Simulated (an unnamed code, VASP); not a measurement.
## One calculation of GdSbTe3, two programs

Contents of INCAR:

```
SYSTEM = GdSbTe3
ALGO = Normal
EDIFF = 1E-7
EDIFFG = -0.04
ENCUT = 600
GGA = PE
IBRION = 2
ISIF = 3
ISMEAR = 0
ISPIN = 2
LASPH = .True.
LCHARG = .False.
LMAXMIX = 6
LORBIT = 11
LREAL = .False.
LWAVE = .False.
MAGMOM = 7 0 0 0 0
NELM = 150
NSW = 90
PREC = Accurate
SIGMA = 0.1
```

The input KPOINTS:

```
k-points
0
Gamma
  4 4 4
  0 0 0
```

The input POSCAR:

```
GdSbTe3
1.0
    5.1240234800      0.0000000000      0.0000000000
    0.0000000000      5.1240234800      0.0000000000
    0.0000000000      0.0000000000      5.1240234800
Gd Sb Te
1 1 3
Direct
    0.5000000000      0.5000000000      0.5000000000
    0.0000000000      0.0000000000      0.0000000000
    0.5000000000      0.0000000000      0.5000000000
    0.5000000000      0.5000000000      0.0000000000
    0.0000000000      0.5000000000      0.5000000000
```

Input for the unnamed code:

```yaml
crystal:
  lattice:
    - [5.12402348, 0.0, 0.0]
    - [0.0, 5.12402348, 0.0]
    - [0.0, 0.0, 5.12402348]
  atoms:
    - { symbol: Gd, position: [0.5, 0.5, 0.5], spin: 7.0 }
    - { symbol: Sb, position: [0.0, 0.0, 0.0] }
    - { symbol: Te, position: [0.5, 0.0, 0.5] }
    - { symbol: Te, position: [0.5, 0.5, 0.0] }
    - { symbol: Te, position: [0.0, 0.5, 0.5] }
basis:
  ecutwfc: 420
kpoints:
  mp_grid: { grid: [4, 4, 4] }
hamiltonian:
  xc: pbe
scf:
  occupations: { method: gaussian, width: 0.1 }
  lower_state_search: "off"
output:
  forces: true
  stress: true
  eigenvalues: true
  populations: true
magnetization:
  spin_polarized: true
relax:
  adjacent_minimum: "off"
  f_tol: 0.04
  max_steps: 70
  cell: { stress_tol: 0.4 }
```

Change from the starting cell: species swapped into the SrTiO3 type (Pm-3m, No. 221).

Alike in both runs: task relaxation of cell and atoms; functional PBE; k mesh 4 × 4 × 4; occupations gaussian, width 0.1 eV; collinear spin.

```csv
,VASP,unnamed code
version,VASP 6.6.1,unnamed code
potentials or method,"VASP PAW PBE potentials, release 64 (Gd, Sb, Te)","scalar-relativistic, plane waves, PAW"
plane-wave cutoff (eV),600,420
valence electrons in the cell,41,81
```

The unnamed code gave:

* gap on the k mesh at the Fermi level, each at its own relaxed structure (eV): none
* net moment per atom (μB): 1.40
* size of the moment on the site where the two differ most (μB): 0.66
* relaxed volume (Å³/atom): 39.68
* relaxed length of the cell vector where the two differ most in proportion (Å): 5.833

Which values does VASP return?

gap on the k mesh at the Fermi level, each at its own relaxed structure (eV): none; net moment per atom (μB): 1.40; size of the moment on the site where the two differ most (μB): 0.32; relaxed volume (Å³/atom): 39.98; relaxed length of the cell vector where the two differ most in proportion (Å): 5.847.

Site moments also hang on the region over which each program counts them. A gap of «none» marks a metal or a gap that the smearing closes. VASP's potentials hold 41 valence electrons a cell and the unnamed code's 81, so a difference there can come from the potentials and not from the codes.

Neither program's run includes spin-orbit coupling. Noted on VASP's run: the volume moved by over 15 %.

Run times:

- unnamed code: 85 s of wall time on 1 thread of an Intel Xeon Platinum 8488C (Sapphire Rapids), started by `dft run input.yaml --threads 1 --pin off --max-ram 2560MiB --backend cpu --events-out ev --progress --plain --runs-dir out`.

Each time is that of a single run on a host shared with other jobs, which can slow it. The unnamed code's time covers its whole relaxation, of 8 steps. The unnamed code was a development build. These times show the scale of the cost.
